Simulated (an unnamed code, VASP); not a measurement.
# Two plane-wave programs on WSe

File POSCAR:

```
WSe
1.0
    0.0000000000      2.7923343796      2.7923343796
    2.7923343796      0.0000000000      2.7923343796
    2.7923343796      2.7923343796      0.0000000000
W Se
1 1
Direct
    0.0000000000      0.0000000000      0.0000000000
    0.2500000000      0.2500000000      0.2500000000
```

INCAR.step1

```
SYSTEM = WSe
ALGO = Normal
EDIFF = 1E-5
ENCUT = 520
GGA = PE
ISIF = 2
ISMEAR = 0
ISPIN = 2
KPAR = 4
LASPH = .TRUE.
LCHARG = .FALSE.
LMAXMIX = 4
LORBIT = 11
LREAL = .FALSE.
LWAVE = .TRUE.
MAGMOM = 2.5 0
NBANDS = 21
NELM = 150
PREC = Accurate
SIGMA = 0.05
```

File INCAR.step2:

```
SYSTEM = WSe
ALGO = Normal
EDIFF = 1E-7
ENCUT = 520
GGA = PE
HFSCREEN = 0.2079
ISIF = 2
ISMEAR = 0
ISPIN = 2
ISTART = 1
KPAR = 4
LASPH = .TRUE.
LCHARG = .FALSE.
LHFCALC = .TRUE.
LMAXMIX = 4
LORBIT = 11
LREAL = .FALSE.
LWAVE = .FALSE.
MAGMOM = 2.5 0
NBANDS = 21
NELM = 150
PREC = Accurate
PRECFOCK = Normal
SIGMA = 0.05
```

The input KPOINTS:

```
k-points
0
G
  6 6 6
  0 0 0
```

Input for the unnamed code:

```yaml
crystal:
  lattice:
    - [0.0, 2.7923343796, 2.7923343796]
    - [2.7923343796, 0.0, 2.7923343796]
    - [2.7923343796, 2.7923343796, 0.0]
  atoms:
    - { symbol: W, position: [0.0, 0.0, 0.0], spin: 2.5 }
    - { symbol: Se, position: [0.25, 0.25, 0.25] }
basis:
  ecutwfc: 420
kpoints:
  mp_grid: { grid: [6, 6, 6] }
hamiltonian:
  xc: hse06
scf:
  occupations: { method: gaussian, width: 0.05 }
  lower_state_search: "off"
output:
  forces: true
  stress: true
  eigenvalues: true
  populations: true
  write_density: true
  write_potential: true
  elf: true
  volumetric_format: npy
magnetization:
  spin_polarized: true
```

Alike in both runs: task single point; functional HSE06; k mesh 6 × 6 × 6; occupations gaussian, width 0.05 eV; collinear spin.

|  | VASP | unnamed code |
| --- | --- | --- |
| version | VASP 6.6.1 | unnamed code |
| potentials or method | VASP PAW PBE potentials, release 64 (W_sv, Se) | scalar-relativistic, plane waves, PAW |
| plane-wave cutoff (eV) | 520 | 420 |
| valence electrons in the cell | 20 | 30 |

```tsv
	VASP	unnamed code	unnamed code less VASP
gap on the k mesh at the Fermi level (eV)	none	none	-
pressure (GPa)	3.6	3.9	+0.35
net moment per atom (μB)	0.70	0.70	0.000
size of the moment on the site where the two differ most (μB)	1.18	0.89	-0.288
```

Site moments also hang on the region over which each program counts them. A gap of «none» marks a metal or a gap that the smearing closes. VASP's potentials hold 20 valence electrons a cell and the unnamed code's 30, so a difference there can come from the potentials and not from the codes. The unnamed code's warnings: filled band counts differ across k points, stability check not made, stress exchange threshold loose, stress scf threshold loose.

Spin-orbit coupling is off throughout.

How long it took:

|  | unnamed code | VASP |
| --- | --- | --- |
| wall time | 101 s | not given |
| run on | 1 thread | 4 cores (one MPI rank each) |
| processor | Arm Neoverse V1 | AMD EPYC 7R43 (Zen 3) |
| launch command | `dft run input.yaml --threads 1 --pin off --max-ram 2560MiB --backend cpu --events-out ev --progress --plain --runs-dir out` | `mpirun -np 4 vasp_std > vasp.out` |

Each run was timed once on a shared host, so it is rough. A time includes anything else that the run computed. The unnamed code was a development build. These times show the scale of the cost.
